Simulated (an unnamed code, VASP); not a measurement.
**NbP in VASP and in the unnamed code**

```
Nb P
1.0
     0.00000    2.58113    2.58113
     2.58113    0.00000    2.58113
     2.58113    2.58113    0.00000
Nb P
1 1
Direct
  0.00000 0.00000 0.00000
  0.50000 0.50000 0.50000
```

Alike in both runs: task single point; functional r2SCAN; k mesh 8 × 8 × 8; collinear spin.

|  | VASP | unnamed code |
| --- | --- | --- |
| version | VASP 6.6.1 | unnamed code |
| potentials or method | VASP PAW PBE potentials, release 64 (Nb_sv, P), cutoff 550 eV | PAW plane waves |
| occupations | fermi-dirac, width 0.1 eV | fermi-dirac |
| valence electrons in the cell | 18 | 18 |

```csv
,VASP,unnamed code,unnamed code less VASP
pressure (GPa),-8.9,-8.7,+0.27
net moment per atom (μB),0.00,0.00,0.000
```

VASP's potentials were made for PBE, not for r2SCAN. The unnamed code's warnings: seeded moment not kept, stability check not made.
